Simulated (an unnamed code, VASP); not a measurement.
## One calculation of Mg, two programs

```
CELL_PARAMETERS angstrom
3.07624 0.00000 0.00000
-1.53812 2.66411 0.00000
0.00000 0.00000 3.09654
ATOMIC_POSITIONS crystal
Mg 0.00000 0.00000 0.50000
```

Alike in both runs: functional PBE; k mesh 6 × 6 × 6; occupations gaussian, width 0.02 eV; no spin polarisation.

The unnamed code relaxed the structure, and its values are those at the end. VASP's run is a single point on that final structure, the one shown.

|  | VASP | unnamed code |
| --- | --- | --- |
| version | VASP 6.6.1 | unnamed code |
| potentials or method | VASP PAW PBE potentials, release 64 (Mg) | scalar-relativistic, plane waves, PAW |
| plane-wave cutoff (eV) | 600 | 420 |
| valence electrons in the cell | 2 | 10 |

|  | VASP | unnamed code | unnamed code less VASP |
| --- | --- | --- | --- |
| gap on the k mesh at the Fermi level (eV) | none | none | - |
| pressure (GPa) | -0.1 | 0.0 | +0.08 |

A gap of «none» marks a metal or a gap that the smearing closes. VASP's potentials hold 2 valence electrons a cell and the unnamed code's 10, so a difference there can come from the potentials and not from the codes.

The k mesh is coarse, so the values compare programs but aren't converged.

How long it took:

|  | unnamed code | VASP |
| --- | --- | --- |
| wall time | 9.1 s | not given |
| run on | 2 threads | 1 core |
| processor | Intel Xeon Platinum 8488C (Sapphire Rapids) | Intel Xeon 8259CL |
| launch command | `dft run input.yaml --threads 2 --pin off --max-ram 5120MiB --backend cpu --events-out ev --progress --plain --runs-dir out` | `mpirun -np 1 vasp_std > vasp.out` |

Each run was timed once on a host shared with other jobs, which can slow it. The unnamed code's time covers its whole relaxation, of 15 steps. The unnamed code was a development build. These times show the scale of the cost.
